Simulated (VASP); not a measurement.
# Cs3O2 (Pn-3m) in VASP: single point with PBE

Aim: the single point of Cs3O2 with PBE.

All numbers are computed with VASP 6.6.1; they aren't measurements. Logs are shortened: lines on timing, memory, paths and dates and some standing lists are left out, and cuts for length are marked.

### Step 1. The cell of the first run

It takes space group Pn-3m (No. 224, cubic). Conventional cell: a = 7.031 Å, b = 7.031 Å, c = 7.031 Å, α = 90.00°, β = 90.00°, γ = 90.00°. Within 4.0 Å of Cs (site symmetry -42m) lie 4 O at 3.04 Å and 4 Cs at 3.52 Å. O (site symmetry -3m) has 6 Cs at 3.04 Å within 4.0 Å.

### Step 2. Single point, PBE

INCAR reads:

```
ALGO     = Normal         # electronic algorithm
EDIFF    = 1E-6           # SCF threshold, eV
ENCUT    = 600            # plane-wave cutoff, eV
GGA      = PE             # functional
GGA_COMPAT= F            
ISIF     = 2              # what is computed and relaxed
ISMEAR   = 0              # smearing method
LASPH    = T              # aspherical terms in the spheres
LCHARG   = F              # write CHGCAR
LREAL    = F              # projectors in reciprocal space
LWAVE    = F              # write WAVECAR
NBANDS   = 50             # bands
NELM     = 120            # most SCF steps
PREC     = Accurate       # precision mode
SIGMA    = 0.1            # smearing width, eV
```

KPOINTS reads:

```
k-points
0
Gamma
  4 4 4
```

POSCAR reads:

```
Cs3O2
1.0
    7.0307842633      0.0000000000      0.0000000000
    0.0000000000      7.0307842633      0.0000000000
    0.0000000000      0.0000000000      7.0307842633
Cs O
6 4
Direct
    0.0000000000      0.5000000000      0.5000000000
    0.0000000000      0.5000000000      0.0000000000
    0.5000000000      0.0000000000      0.5000000000
    0.0000000000      0.0000000000      0.5000000000
    0.5000000000      0.0000000000      0.0000000000
    0.5000000000      0.5000000000      0.0000000000
    0.2500000000      0.2500000000      0.2500000000
    0.2500000000      0.7500000000      0.7500000000
    0.7500000000      0.7500000000      0.2500000000
    0.7500000000      0.2500000000      0.7500000000
```

Potentials or basis: VASP PAW PBE potentials, release 64 (Cs_sv, O).

Launch:

```sh
$ cat potpaw_PBE.64/Cs_sv/POTCAR potpaw_PBE.64/O/POTCAR > POTCAR
$ mpirun -np 1 vasp_std > vasp.out
```

OUTCAR:

```text
EDIFF = 1E-6
   ENCUT = 600
   GGA = PE
   ISIF = 2
   ISMEAR = 0
   LASPH = T
   LREAL = F
   NELM = 120
   PREC = Accurate

 ion  position               nearest neighbor table
   1  0.000  0.500  0.500-
   2  0.000  0.500  0.000-
   3  0.500  0.000  0.500-
   4  0.000  0.000  0.500-
   5  0.500  0.000  0.000-
   6  0.500  0.500  0.000-
   7  0.250  0.250  0.250-
   8  0.250  0.750  0.750-
   9  0.750  0.750  0.250-
  10  0.750  0.250  0.750-

  LATTYP: Found a simple cubic cell.
 ALAT       =     7.0307842633

  Lattice vectors:

 A1 = (   7.0307842633,   0.0000000000,   0.0000000000)
 A2 = (   0.0000000000,   7.0307842633,   0.0000000000)
 A3 = (   0.0000000000,   0.0000000000,   7.0307842633)

Analysis of symmetry for initial positions (statically):
=====================================================================
 Subroutine PRICEL returns:
 Original cell was already a primitive cell.

 Routine SETGRP: Setting up the symmetry group for a
 simple cubic supercell.

 Subroutine GETGRP returns: Found 48 space group operations
 (whereof 24 operations were pure point group operations)
 out of a pool of 48 trial point group operations.

The static configuration has the point symmetry T_d .
 The point group associated with its full space group is O_h .

Analysis of symmetry for dynamics (positions and initial velocities):
=====================================================================
 Subroutine PRICEL returns:
 Original cell was already a primitive cell.

 Routine SETGRP: Setting up the symmetry group for a
 simple cubic supercell.

 Subroutine GETGRP returns: Found 48 space group operations
 (whereof 24 operations were pure point group operations)
 out of a pool of 48 trial point group operations.

The dynamic configuration has the point symmetry T_d .
 The point group associated with its full space group is O_h .

 Subroutine INISYM returns: Found 48 space group operations
 (whereof 24 operations are pure point group operations),
 and found     1 'primitive' translations

[... 96 lines left out ...]
   LREAL  =      F    real-space projection
   EDIFFG = 0.1E-04   stopping-criterion for IOM
   NSW    =      0    number of steps for IOM
   IBRION =     -1    ionic relax: 0-MD 1-quasi-New 2-CG
   NFREE  =      0    steps in history (QN), initial steepest desc. (CG)
   ISIF   =      2    stress and relaxation
   ISYM   =      2    0-nonsym 1-usesym 2-fastsym
   POTIM  = 0.5000    time-step for ionic-motion
   TEBEG  =    0.0;   TEEND  =   0.0 temperature during run
   PSTRESS=    0.0 pullay stress
   NELECT =      78.0000    total number of electrons
   NUPDOWN=      -1.0000    fix difference up-down
   EMIN   =  10.00;   EMAX   =-10.00  energy-range for DOS
   EFERMI =   0.00;   METHOD = LEGACY
   ISMEAR =     0;   SIGMA  =   0.10  broadening in eV -4-tet -1-fermi 0-gaus
   EFERMI_NEDOS =   21; number of points for ismear=-14 and -15
   IALGO  =     38    algorithm
   IMIX   =      4    mixing-type and parameters
     AMIX     =   0.40;   BMIX     =  1.00
     AMIX_MAG =   1.60;   BMIX_MAG =  1.00
  volume/ion in A,a.u.               =      34.75       234.54
  Fermi-wavevector in a.u.,A,eV,Ry     =   0.994877  1.880044 13.466770  0.989780
  Thomas-Fermi vector in A             =   2.126858
   LORBIT       =      0    0 simple, 1 ext, 2 COOP (PROOUT), +10 PAW based schemes
   GGA     = PE    functional components
   LHFCALC =     F    Hartree Fock is set to
   AEXX    =    0.0000 exact exchange contribution
   IVDW    =     0    specifies the selected vdW correction
   LEPSILON=     F    determine dielectric tensor
   LRPA    =     F    only Hartree local field effects (RPA)
 non-spin polarized calculation
 Gauss-broadening in eV      SIGMA  =   0.10
  energy-cutoff  :      600.00
  volume of cell :      347.55
 maximum number of plane-waves:     11656
   NGX = 29   NGY = 29   NGZ = 29

 number of electron      78.0000003 magnetization

 Free energy of the ion-electron system (eV)
  ---------------------------------------------------
  ext. energy  EPLUGINS =         0.00000000
  ---------------------------------------------------
  free energy    TOTEN  =       -32.01099595 eV

  energy without entropy =      -31.85030365  energy(sigma->0) =      -31.93064980

 E-fermi :   0.3916     XC(G=0):  -7.6492

 val. band max:        0.3876828101   @ k =   0.2500   0.0000   0.0000
 cond. band min:       0.3955573972   @ k =   0.2500   0.2500   0.2500
 fundamental gap:      0.0078745871
 Fermi energy:         0.3915927585

 k-point     1 :       0.0000    0.0000    0.0000
  band No.  band energies     occupation
      1     -20.8926      2.00000
      2     -20.6851      2.00000
      3     -20.6851      2.00000
      4     -20.3507      2.00000
      5     -20.3507      2.00000
      6     -20.2005      2.00000
[... 519 lines left out ...]
     49       6.3705      0.00000
     50       6.3708      0.00000

------------------------ aborting loop because EDIFF is reached ----------------------------------------

  FORCE on cell =-STRESS in cart. coord.  units (eV):
  Direction    XX          YY          ZZ          XY          YZ          ZX
  --------------------------------------------------------------------------------------
  -------------------------------------------------------------------------------------
  Total        1.4725424      1.4725424      1.4725424     -0.0000000     -0.0000000     -0.0000000
  in kB        6.7883947      6.7883947      6.7883947     -0.0000000     -0.0000000     -0.0000000
  external PRESSURE =       6.7883947 kB  Pullay stress =       0.0000000 kB

 VOLUME and BASIS-vectors are now :
 -----------------------------------------------------------------------------
  energy-cutoff  :      600.00
  volume of cell :      347.55
      direct lattice vectors                 reciprocal lattice vectors
     7.030784263  0.000000000  0.000000000     0.142231643  0.000000000  0.000000000
     0.000000000  7.030784263  0.000000000     0.000000000  0.142231643  0.000000000
     0.000000000  0.000000000  7.030784263     0.000000000  0.000000000  0.142231643

 POSITION                                       TOTAL-FORCE (eV/Angst)
 -----------------------------------------------------------------------------------
      0.00000      3.51539      3.51539        -0.000000     -0.000000      0.000000
      0.00000      3.51539      0.00000        -0.000000     -0.000000     -0.000000
      3.51539      0.00000      3.51539        -0.000000     -0.000000      0.000000
      0.00000      0.00000      3.51539         0.000000      0.000000     -0.000000
      3.51539      0.00000      0.00000        -0.000000     -0.000000      0.000000
      3.51539      3.51539      0.00000        -0.000000     -0.000000     -0.000000
      1.75770      1.75770      1.75770         0.000000     -0.000000     -0.000000
      1.75770      5.27309      5.27309        -0.000000      0.000000      0.000000
      5.27309      5.27309      1.75770        -0.000000      0.000000      0.000000
      5.27309      1.75770      5.27309         0.000000     -0.000000     -0.000000
 -----------------------------------------------------------------------------------
    total drift:                                0.000000     -0.000000     -0.000000

  FREE ENERGIE OF THE ION-ELECTRON SYSTEM (eV)
  ---------------------------------------------------
  free  energy   TOTEN  =       -32.0109959456 eV

  energy  without entropy=      -31.8503036452  energy(sigma->0) =      -31.93064980
```

Wall time 4.5 min (1 thread of Intel Xeon 8259CL, shared host); peak memory 0.51 GiB.

What came out:

```yaml
Free_energy: -32.0110 eV
Pressure: 0.7 GPa
Band_gap_on_the_k_mesh: zero (bands 39 and 40 overlap by 0.12 eV)
```

Levels at points of the mesh, in eV from the Fermi level:
```tsv
k point	band 38	band 39	band 40	band 41	band 42	band 43
(0.00, 0.00, 0.00)	0.04	0.04	0.04	2.64	3.37	3.37
(0.50, 0.00, 0.00)	-0.13	-0.02	-0.02	3.85	3.85	3.97
(0.50, 0.50, 0.00)	-0.18	-0.08	-0.08	3.86	3.86	3.91
(0.50, 0.50, 0.50)	-0.04	-0.04	0.03	4.10	4.34	4.34
```

Caveat: spin-orbit coupling is left out, which moves the levels of the heavy elements.
